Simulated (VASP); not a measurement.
# B16As15 (a cell with a defect): single point with LDA

System: B16As15 (a cell with a defect).

```
B As
1.0
    -4.80934    4.80934   -4.80934
     4.80934    4.80934    4.80934
     4.80934   -4.80934   -4.80934
B As
16 15
Cartesian
  3.3262 -3.3703 -3.3674
  3.5831 -1.2029 -1.2007
  3.5828 1.1581 1.1612
  3.3262 3.3262 3.3307
  1.1568 -1.2029 -3.6250
  1.4385 1.4386 -1.4813
  1.1580 3.5829 1.1613
  5.9909 1.1582 -1.1990
  -1.2032 1.1571 -3.6250
  -1.2031 3.5831 -1.2005
  3.6068 1.1815 -3.6479
  3.6052 3.6055 -1.2235
  -3.3700 3.3262 -3.3672
  1.1583 1.1585 -6.0331
  1.1814 3.6069 -3.6481
  1.1581 5.9909 -1.1991
  -2.4428 -2.4428 0.0029
  4.8084 -2.4114 -2.4082
  4.7860 -0.0225 -0.0198
  4.8074 2.3663 2.3695
  2.3666 -2.4110 -4.8497
  2.3979 -0.0438 -2.4402
  2.3977 2.3977 0.0014
  2.3665 4.8076 2.3697
  -0.0228 -0.0227 -4.8295
  -0.0439 2.3980 -2.4402
  -0.0224 4.7863 -0.0198
  4.7662 2.3664 -2.4087
  -2.4112 2.3669 -4.8500
  -2.4113 4.8085 -2.4080
  2.3664 4.7661 -2.4089
```

| Property | Result |
| --- | --- |
| Program | VASP 6.6.1 |
| Task | single point |
| Functional | LDA |
| Potentials or basis | VASP PAW LDA potentials, release 64 (B, As) |
| Cutoff | 420 eV |
| k mesh | 1 × 1 × 1, shifted |
| Occupations | fermi-dirac, width 0.01 eV |
| Spin | no spin polarisation |

- Largest force: 0.122 eV/Å

Forces in eV/Å, atoms in the order of the input:
```
B   -0.068  0.062  0.059
B   -0.002  0.006  0.013
B   -0.001 -0.009 -0.011
B   -0.066 -0.067 -0.078
B    0.006  0.008 -0.002
B    0.064  0.063 -0.058
B   -0.005 -0.002 -0.012
B   -0.002 -0.010 -0.005
B    0.010  0.004 -0.003
B    0.007 -0.001  0.014
B    0.007 -0.010 -0.015
B    0.021  0.018 -0.005
B    0.059 -0.068  0.058
B   -0.009 -0.012  0.014
B   -0.011  0.005 -0.013
B   -0.010 -0.001 -0.007
As  -0.008 -0.007 -0.022
As  -0.021  0.000  0.000
As   0.019  0.006  0.006
As  -0.016 -0.007  0.002
As  -0.012  0.008  0.023
As   0.004  0.023 -0.011
As  -0.002  0.001 -0.011
As  -0.009 -0.016  0.000
As   0.003  0.006 -0.001
As   0.023  0.005 -0.011
As   0.003  0.015  0.007
As   0.019 -0.009  0.021
As   0.009 -0.013  0.025
As  -0.002 -0.020  0.000
As  -0.009  0.020  0.022
```

Levels at points of the mesh, in eV from the Fermi level:
| k point | band 56 | band 57 | band 58 | band 59 | band 60 | band 61 | band 62 | band 63 | band 64 | band 65 |
| --- | --- | --- | --- | --- | --- | --- | --- | --- | --- | --- |
| (0.25, 0.25, 0.25) | -0.45 | -0.45 | -0.31 | -0.31 | -0.31 | 0.33 | 1.73 | 1.73 | 1.73 | 3.15 |

Wall time 83 s on 1 thread of Intel Xeon 8481C (shared host), peak memory 0.31 GiB.

Caveat: the k points lie up to 0.92 Å⁻¹ apart, too coarse for converged energies, forces and pressures; the cell carries a net charge on a neutralising background, which shifts energy and pressure; the cell is charged against a uniform background, so pressure and absolute levels hang on convention.
